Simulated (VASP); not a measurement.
Input of a VASP 6.6.1 run:

The input INCAR:

```
ALGO = Normal
EDIFF = 1E-6
ENCUT = 520
GGA = PE
ISIF = 2
ISMEAR = -1
LASPH = True
LCHARG = True
LDAU = True
LDAUJ = 0 0
LDAUL = 2 -1
LDAUPRINT = 1
LDAUTYPE = 2
LDAUU = 4 0
LELF = True
LMAXMIX = 4
LREAL = False
LVHAR = True
LWAVE = False
NBANDS = 22
NELM = 150
PREC = Accurate
SIGMA = 0.05
```

File KPOINTS:

```
k-points
0
Gamma
  9 9 5
```

The input POSCAR:

```
FeO
1.0
    1.5188209000      0.8768916600      2.5195772800
   -1.5188209000      0.8768916600      2.5195772800
    0.0000000000     -3.5075666300      5.0391545700
Fe O
2 2
Direct
    0.0000000000      0.0000000000      0.0000000000
    0.0000000000      0.0000000000      0.5000000000
    0.5000000000      0.5000000000      0.2500000000
    0.5000000000      0.5000000000      0.7500000000
```

Potentials or basis: VASP PAW PBE potentials, release 64 (Fe, O).

Launch:

```sh
$ cat potpaw_PBE.64/Fe/POTCAR potpaw_PBE.64/O/POTCAR > POTCAR
$ mpirun -np 1 vasp_std > vasp.out
```

What does it give for the band gap on the k mesh?

2.14 eV.

Predict the pressure.

-18.8 GPa.

Eigenvalues of the final occupation matrices:
```tsv
site	spin	trace	eigenvalues
site 1 d	1	3.15	0.13 0.13 0.96 0.96 0.96
site 1 d	2	3.15	0.13 0.13 0.96 0.96 0.96
site 2 d	1	3.15	0.13 0.13 0.96 0.96 0.96
site 2 d	2	3.15	0.13 0.13 0.96 0.96 0.96
```

Caveat: the cell stands under tension; the run has no spin polarisation. Spin polarisation is off, so any magnetic state and its effect on volume and gap are missing.

Run time: the PBE+U single point behind this (4 atoms in its input) needed 3.3 min (wall time) on one MPI rank of Intel Xeon 8259CL. The host was shared with other jobs, which can slow a run.
